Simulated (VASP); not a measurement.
# Ti3AlB3 (P4mm) in VASP: further runs, part 2 of 2

VASP 6.6.1. The steps go on from the part before.

## 3. Single point, PBE

INCAR reads:

```
SYSTEM = Ti3AlB3
  PREC = Accurate
  ENCUT = 500
  EDIFF = 1E-6
  ISMEAR = 0
  SIGMA = 0.2
  LREAL = .FALSE.
  LASPH = .TRUE.
  NELM = 120
  ALGO = Normal
  ISIF = 2
  LWAVE = .FALSE.
  LCHARG = .FALSE.
  GGA = PE
  NBANDS = 33
  GGA_COMPAT = .FALSE.
```

KPOINTS reads:

```
Automatic mesh
0
G
  4 4 4
  0 0 0
```

POSCAR reads:

```
Ti3AlB3
1.0
    4.2283317563      0.0000000000      0.0000000000
    0.0000000000      4.2283317563      0.0000000000
    0.0000000000      0.0000000000      5.5097215791
Ti Al B
3 1 3
Direct
    0.0000000000      0.5000000000      0.9228135903
    0.5000000000      0.0000000000      0.9228135903
    0.5000000000      0.5000000000      0.4195353204
    0.0000000000      0.0000000000      0.5670778657
    0.0000000000      0.0000000000      0.2065552998
    0.5000000000      0.5000000000      0.8271172996
    0.0000000000      0.0000000000     -0.0731256762
```

Potentials or basis: VASP PAW PBE potentials, release 64 (Ti_sv, Al, B).

Started as:

```sh
$ cat potpaw_PBE.64/Ti_sv/POTCAR potpaw_PBE.64/Al/POTCAR potpaw_PBE.64/B/POTCAR > POTCAR
$ mpirun -np 1 vasp_std > vasp.out
```

OUTCAR:

```text
SYSTEM = Ti3AlB3
   PREC = Accurate
   ENCUT = 500
   EDIFF = 1E-6
   ISMEAR = 0
   LREAL = .FALSE.
   LASPH = .TRUE.
   NELM = 120
   ISIF = 2
   GGA = PE

 ion  position               nearest neighbor table
   1  0.000  0.500  0.923-   7 2.11   7 2.11   6 2.18   6 2.18   4 2.88   4 2.88
   2  0.500  0.000  0.923-   7 2.11   7 2.11   6 2.18   6 2.18   4 2.88   4 2.88
   3  0.500  0.500  0.420-   6 2.25   4 3.10   4 3.10   4 3.10   4 3.10
   4  0.000  0.000  0.567-   7 1.98   5 1.99   1 2.88   2 2.88   1 2.88   2 2.88   3 3.10   3 3.10
                             3 3.10   3 3.10
   5  0.000  0.000  0.207-   7 1.54   4 1.99
   6  0.500  0.500  0.827-   1 2.18   2 2.18   2 2.18   1 2.18   3 2.25
   7  0.000  0.000  0.927-   5 1.54   4 1.98   1 2.11   2 2.11   1 2.11   2 2.11

  LATTYP: Found a simple tetragonal cell.
 ALAT       =     4.2283317563
 C/A-ratio  =     1.3030485536

  Lattice vectors:

 A1 = (   4.2283317563,   0.0000000000,   0.0000000000)
 A2 = (   0.0000000000,   4.2283317563,   0.0000000000)
 A3 = (   0.0000000000,   0.0000000000,   5.5097215791)

Analysis of symmetry for initial positions (statically):
=====================================================================
 Subroutine PRICEL returns:
 Original cell was already a primitive cell.

 Routine SETGRP: Setting up the symmetry group for a
 simple tetragonal supercell.

 Subroutine GETGRP returns: Found  8 space group operations
 (whereof  8 operations were pure point group operations)
 out of a pool of 16 trial point group operations.

The static configuration has the point symmetry C_4v.

Analysis of symmetry for dynamics (positions and initial velocities):
=====================================================================
 Subroutine PRICEL returns:
 Original cell was already a primitive cell.

[... 131 lines left out ...]
  volume/ion in A,a.u.               =      14.07        94.97
  Fermi-wavevector in a.u.,A,eV,Ry     =   1.288248  2.434435 22.579980  1.659582
  Thomas-Fermi vector in A             =   2.420213
   LORBIT       =      0    0 simple, 1 ext, 2 COOP (PROOUT), +10 PAW based schemes
   GGA     = PE    functional components
   LHFCALC =     F    Hartree Fock is set to
   AEXX    =    0.0000 exact exchange contribution
   IVDW    =     0    specifies the selected vdW correction
   LEPSILON=     F    determine dielectric tensor
   LRPA    =     F    only Hartree local field effects (RPA)
 non-spin polarized calculation
 Gauss-broadening in eV      SIGMA  =   0.20
  energy-cutoff  :      500.00
  volume of cell :       98.51
 maximum number of plane-waves:      2532
 NGX is ok and might be reduce to    32

 number of electron      47.9999983 magnetization

 Free energy of the ion-electron system (eV)
  ---------------------------------------------------
  ext. energy  EPLUGINS =         0.00000000
  ---------------------------------------------------
  free energy    TOTEN  =       -46.84501358 eV

  energy without entropy =      -46.75653862  energy(sigma->0) =      -46.80077610

 E-fermi :   6.5522     XC(G=0): -10.8108

 val. band max:        6.5019998368   @ k =   0.2500   0.0000   0.5000
 cond. band min:       6.5577248698   @ k =   0.2500   0.0000   0.2500
 fundamental gap:      0.0557250330
 Fermi energy:         6.5522171594

 k-point     1 :       0.0000    0.0000    0.0000
  band No.  band energies     occupation
      1     -51.0683      2.00000
      2     -49.7745      2.00000
      3     -49.7095      2.00000
      4     -27.3684      2.00000
      5     -27.3684      2.00000
      6     -27.1531      2.00000
[... 637 lines left out ...]
     32       9.1362      0.00000
     33       9.8227      0.00000

------------------------ aborting loop because EDIFF is reached ----------------------------------------

  FORCE on cell =-STRESS in cart. coord.  units (eV):
  Direction    XX          YY          ZZ          XY          YZ          ZX
  --------------------------------------------------------------------------------------
  -------------------------------------------------------------------------------------
  Total       -0.0178931     -0.0178931      0.2012562      0.0000000      0.0000000      0.0000000
  in kB       -0.2910230     -0.2910230      3.2733481      0.0000000      0.0000000      0.0000000
  external PRESSURE =       0.8971007 kB  Pullay stress =       0.0000000 kB

 VOLUME and BASIS-vectors are now :
 -----------------------------------------------------------------------------
  energy-cutoff  :      500.00
  volume of cell :       98.51
      direct lattice vectors                 reciprocal lattice vectors
     4.228331756  0.000000000  0.000000000     0.236499891  0.000000000  0.000000000
     0.000000000  4.228331756  0.000000000     0.000000000  0.236499891  0.000000000
     0.000000000  0.000000000  5.509721579     0.000000000  0.000000000  0.181497374

 POSITION                                       TOTAL-FORCE (eV/Angst)
 -----------------------------------------------------------------------------------
      0.00000      2.11417      5.08445         0.000000      0.000000     -0.008441
      2.11417      0.00000      5.08445         0.000000     -0.000000     -0.008441
      2.11417      2.11417      2.31152         0.000000     -0.000000     -0.014435
      0.00000      0.00000      3.12444         0.000000      0.000000      0.027825
      0.00000      0.00000      1.13806         0.000000      0.000000      0.012525
      2.11417      2.11417      4.55719         0.000000      0.000000      0.014503
      0.00000      0.00000      5.10682         0.000000      0.000000     -0.023536
 -----------------------------------------------------------------------------------
    total drift:                                0.000000      0.000000     -0.000340

  FREE ENERGIE OF THE ION-ELECTRON SYSTEM (eV)
  ---------------------------------------------------
  free  energy   TOTEN  =       -46.8450135815 eV

  energy  without entropy=      -46.7565386211  energy(sigma->0) =      -46.80077610
```

OSZICAR:

```text
N       E                     dE             d eps       ncg     rms          rms(c)
DAV:   1     0.540523053814E+03    0.54052E+03   -0.22592E+04  1188   0.156E+03
DAV:   2     0.973539975974E+01   -0.53079E+03   -0.51242E+03  1189   0.485E+02
DAV:   3    -0.571135445970E+02   -0.66849E+02   -0.64727E+02  1947   0.150E+02
DAV:   4    -0.643361738699E+02   -0.72226E+01   -0.71867E+01  1919   0.425E+01
DAV:   5    -0.647101115122E+02   -0.37394E+00   -0.37385E+00  1776   0.844E+00    0.267E+01
DAV:   6    -0.512015320221E+02    0.13509E+02   -0.12834E+02  1827   0.624E+01    0.308E+01
DAV:   7    -0.548562019197E+02   -0.36547E+01   -0.14694E+02  1743   0.647E+01    0.182E+01
DAV:   8    -0.497547322872E+02    0.51015E+01   -0.26759E+01  1655   0.289E+01    0.109E+01
DAV:   9    -0.479489262750E+02    0.18058E+01   -0.23784E+00  1844   0.891E+00    0.745E+00
DAV:  10    -0.469488202419E+02    0.10001E+01   -0.46948E+00  1750   0.115E+01    0.357E+00
DAV:  11    -0.468881993715E+02    0.60621E-01   -0.62958E-01  1575   0.362E+00    0.225E+00
DAV:  12    -0.468575285180E+02    0.30671E-01   -0.33317E-01  1764   0.327E+00    0.718E-01
DAV:  13    -0.468449205162E+02    0.12608E-01   -0.56907E-02  1553   0.130E+00    0.180E-01
DAV:  14    -0.468451107314E+02   -0.19022E-03   -0.28586E-03  1750   0.328E-01    0.116E-01
DAV:  15    -0.468450560849E+02    0.54647E-04   -0.98000E-04  1619   0.201E-01    0.747E-02
DAV:  16    -0.468450137665E+02    0.42318E-04   -0.12319E-04  1671   0.721E-02    0.159E-02
DAV:  17    -0.468450139810E+02   -0.21457E-06   -0.14323E-05  1726   0.207E-02    0.796E-03
DAV:  18    -0.468450135815E+02    0.39958E-06   -0.30794E-06  1206   0.119E-02
   1 F= -.46845014E+02 E0= -.46800776E+02  d E =-.884750E-01
```

stdout:

```text
POSCAR found type information on POSCAR TiAlB
 POSCAR found :  3 types and       7 ions
 scaLAPACK will be used
 LDA part: xc-table for (Slater+PW92), standard interpolation
 POSCAR, INCAR and KPOINTS ok, starting setup
 FFT: planning ... GRIDC
 FFT: planning ... GRID_SOFT
 FFT: planning ... GRID
 WAVECAR not read
 entering main loop
```

It took 45 s on 1 thread of Intel Xeon 8481C, shared host; peak memory 0.22 GiB.

What came out:

* Free energy: -46.8450 eV
* Pressure: 0.1 GPa
* Largest force: 0.028 eV/Å
* Band gap on the k mesh: zero (bands 24 and 25 overlap by 1.06 eV)

Forces in eV/Å, atoms in the order of the input:
```
Ti   0.000  0.000 -0.008
Ti   0.000  0.000 -0.008
Ti   0.000  0.000 -0.014
Al   0.000  0.000  0.028
B    0.000  0.000  0.013
B    0.000  0.000  0.015
B    0.000  0.000 -0.024
```

Levels at points of the mesh, in eV from the Fermi level:
```csv
k point,band 20,band 21,band 22,band 23,band 24,band 25,band 26,band 27,band 28,band 29
"(0.00, 0.00, 0.00)",-1.74,-1.24,-0.82,-0.77,0.62,0.90,1.15,1.15,1.21,1.95
"(0.50, 0.00, 0.00)",-1.69,-1.57,-1.51,-0.16,0.07,0.16,0.17,0.48,0.94,0.96
"(0.50, 0.50, 0.00)",-1.82,-1.79,-1.43,-1.43,-0.45,-0.45,0.88,0.96,1.12,1.90
"(0.00, 0.00, 0.50)",-1.90,-1.90,-0.87,-0.68,-0.45,0.48,0.99,0.99,1.62,1.62
"(0.50, 0.00, 0.50)",-1.98,-1.64,-1.41,-1.39,-0.35,0.14,0.79,0.83,1.04,1.23
"(0.50, 0.50, 0.50)",-2.56,-2.56,-1.20,-1.20,-0.37,-0.37,0.89,0.91,0.97,2.21
```

Caveat: the k points lie up to 0.37 Å⁻¹ apart, too coarse for converged energies and pressures of a metal.

The gap in the log of VASP goes by the Fermi energy; the results here count the filled bands.